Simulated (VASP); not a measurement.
Here is a VASP 6.6.1 calculation.

File INCAR:

```
  PREC = Accurate
  ENCUT = 520
  EDIFF = 1E-8
  ISMEAR = -1
  SIGMA = 0.01
  LREAL = Auto
  LASPH = True
  NELM = 60
  ALGO = Normal
  ISIF = 2
  LWAVE = False
  LCHARG = False
  GGA = PE
  LEFG = True
  NELECT = 482.0
  NBANDS = 274
  LUSENCCL = False
```

The input KPOINTS:

```
Automatic mesh
0
Gamma
  2 2 2
```

File POSCAR:

```
HfGa26P27
1.0
    0.0000000000      8.1757500000      8.1757500000
    8.1757500000      0.0000000000      8.1757500000
    8.1757500000      8.1757500000      0.0000000000
Hf Ga P
1 26 27
Direct
    0.0000000000      0.0000000000      0.0000000000
    0.0000000000      0.0000000000      0.3333333333
    0.0000000000      0.0000000000      0.6666666667
    0.0000000000      0.3333333333      0.0000000000
    0.0000000000      0.3333333333      0.3333333333
    0.0000000000      0.3333333333      0.6666666667
    0.0000000000      0.6666666667      0.0000000000
    0.0000000000      0.6666666667      0.3333333333
    0.0000000000      0.6666666667      0.6666666667
    0.3333333333      0.0000000000      0.0000000000
    0.3333333333      0.0000000000      0.3333333333
    0.3333333333      0.0000000000      0.6666666667
    0.3333333333      0.3333333333      0.0000000000
    0.3333333333      0.3333333333      0.3333333333
    0.3333333333      0.3333333333      0.6666666667
    0.3333333333      0.6666666667      0.0000000000
    0.3333333333      0.6666666667      0.3333333333
    0.3333333333      0.6666666667      0.6666666667
    0.6666666667      0.0000000000      0.0000000000
    0.6666666667      0.0000000000      0.3333333333
    0.6666666667      0.0000000000      0.6666666667
    0.6666666667      0.3333333333      0.0000000000
    0.6666666667      0.3333333333      0.3333333333
    0.6666666667      0.3333333333      0.6666666667
    0.6666666667      0.6666666667      0.0000000000
    0.6666666667      0.6666666667      0.3333333333
    0.6666666667      0.6666666667      0.6666666667
    0.0833333333      0.0833333333      0.0833333333
    0.0833333333      0.0833333333      0.4166666667
    0.0833333333      0.0833333333      0.7500000000
    0.0833333333      0.4166666667      0.0833333333
    0.0833333333      0.4166666667      0.4166666667
    0.0833333333      0.4166666667      0.7500000000
    0.0833333333      0.7500000000      0.0833333333
    0.0833333333      0.7500000000      0.4166666667
    0.0833333333      0.7500000000      0.7500000000
    0.4166666667      0.0833333333      0.0833333333
    0.4166666667      0.0833333333      0.4166666667
    0.4166666667      0.0833333333      0.7500000000
    0.4166666667      0.4166666667      0.0833333333
    0.4166666667      0.4166666667      0.4166666667
    0.4166666667      0.4166666667      0.7500000000
    0.4166666667      0.7500000000      0.0833333333
    0.4166666667      0.7500000000      0.4166666667
    0.4166666667      0.7500000000      0.7500000000
    0.7500000000      0.0833333333      0.0833333333
    0.7500000000      0.0833333333      0.4166666667
    0.7500000000      0.0833333333      0.7500000000
    0.7500000000      0.4166666667      0.0833333333
    0.7500000000      0.4166666667      0.4166666667
    0.7500000000      0.4166666667      0.7500000000
    0.7500000000      0.7500000000      0.0833333333
    0.7500000000      0.7500000000      0.4166666667
    0.7500000000      0.7500000000      0.7500000000
```

Potentials or basis: VASP PAW PBE potentials, release 64 (Hf_pv, Ga_d, P).

The run is started by

```sh
$ cat potpaw_PBE.64/Hf_pv/POTCAR potpaw_PBE.64/Ga_d/POTCAR potpaw_PBE.64/P/POTCAR > POTCAR
$ mpirun -np 1 vasp_std > vasp.out
```

**Question.** What does it give for the largest force?

**Answer.** 1.867 eV/Å.

Forces on the atoms (eV/Å):
```
Hf   0.000  0.000  0.000
Ga   0.229  0.229 -0.276
Ga  -0.229 -0.229 -0.276
Ga   0.229 -0.276  0.229
Ga   0.055 -0.055 -0.055
Ga   0.276 -0.229  0.229
Ga  -0.229 -0.276 -0.229
Ga   0.276  0.229 -0.229
Ga   0.057 -0.057 -0.057
Ga  -0.276  0.229  0.229
Ga  -0.055  0.055 -0.055
Ga  -0.229  0.276  0.229
Ga  -0.055 -0.055  0.055
Ga   0.055  0.055  0.055
Ga   0.000  0.000  0.060
Ga  -0.229  0.229  0.276
Ga   0.000  0.060  0.000
Ga  -0.060  0.000  0.000
Ga  -0.276 -0.229 -0.229
Ga   0.229  0.276 -0.229
Ga  -0.057  0.057 -0.057
Ga   0.229 -0.229  0.276
Ga   0.060  0.000  0.000
Ga   0.000 -0.060  0.000
Ga  -0.057 -0.057  0.057
Ga   0.000  0.000 -0.060
Ga   0.057  0.057  0.057
P    1.078  1.078  1.078
P    0.000  0.000  0.081
P   -1.078 -1.078  1.078
P    0.000  0.081  0.000
P   -0.081  0.000  0.000
P   -0.057  0.057 -0.038
P   -1.078  1.078 -1.078
P   -0.057 -0.038  0.057
P    0.038  0.057  0.057
P    0.081  0.000  0.000
P    0.000 -0.081  0.000
P    0.057 -0.057 -0.038
P    0.000  0.000 -0.081
P   -0.014 -0.014 -0.014
P    0.014  0.014 -0.014
P    0.057 -0.038 -0.057
P    0.014 -0.014  0.014
P    0.038 -0.057 -0.057
P    1.078 -1.078 -1.078
P   -0.038 -0.057  0.057
P    0.057  0.038  0.057
P   -0.038  0.057 -0.057
P   -0.014  0.014  0.014
P   -0.057  0.038 -0.057
P    0.057  0.057  0.038
P   -0.057 -0.057  0.038
P    0.000  0.000  0.000
```

Caveat: the cell carries a net charge on a neutralising background, which shifts energy and pressure; without QUAD_EFG the Cq values of the log hold for a quadrupole moment of 1 mb, not for the nuclei.

Timing: the VASP run behind this (54 atoms in its input) took 4.8 min of wall time on one NVIDIA H100 GPU, with one MPI rank of AMD EPYC 7R13 (Zen 3). The host and GPU were shared, so the time is rough.
